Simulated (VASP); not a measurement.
Input of a VASP 6.6.1 run:

Contents of INCAR:

```
ALGO     = Normal         # electronic algorithm
EDIFF    = 1E-6           # SCF threshold, eV
ENCUT    = 500            # plane-wave cutoff, eV
GGA      = PS             # functional
GGA_COMPAT= F            
ISIF     = 2              # what is computed and relaxed
ISMEAR   = -1             # smearing method
LASPH    = T              # aspherical terms in the spheres
LCHARG   = F              # write CHGCAR
LREAL    = F              # projectors in reciprocal space
LWAVE    = F              # write WAVECAR
NBANDS   = 17             # bands
NELM     = 120            # most SCF steps
PREC     = Accurate       # precision mode
SIGMA    = 0.05           # smearing width, eV
```

Contents of KPOINTS:

```
k-points
0
Gamma
  4 4 4
```

The input POSCAR:

```
SnTe
1.0
   -0.0963987977      3.6599696380      3.5591582193
    3.3967797557      0.0586020032      3.4041574185
    3.5685525098      3.6767415912     -0.1131707509
Sn Te
1 1
Direct
    0.9937600000      0.0098100000      0.9978800000
    0.7534500000      0.7535400000      0.7472100000
```

Potentials or basis: VASP PAW PBE potentials, release 64 (Sn_d, Te).

The run is started by

```bash
$ cat potpaw_PBE.64/Sn_d/POTCAR potpaw_PBE.64/Te/POTCAR > POTCAR
$ mpirun -np 1 vasp_std > vasp.out
```

What does it give for the pressure?

-0.8 GPa.

What does it give for the largest force?

0.361 eV/Å.

Stress tensor (GPa, compression positive):
```
-0.89 -0.09  0.40
-0.09 -0.65 -0.28
 0.40 -0.28 -0.88
```

Caveat: the k points lie up to 0.40 Å⁻¹ apart; the PAW data sets were made with another functional, which shifts forces and pressure a little.

Cost: the PBEsol single point behind this (2 atoms in its input) took 48 s of wall time on one MPI rank of Intel Xeon 8481C. The host was shared, so the time is rough.
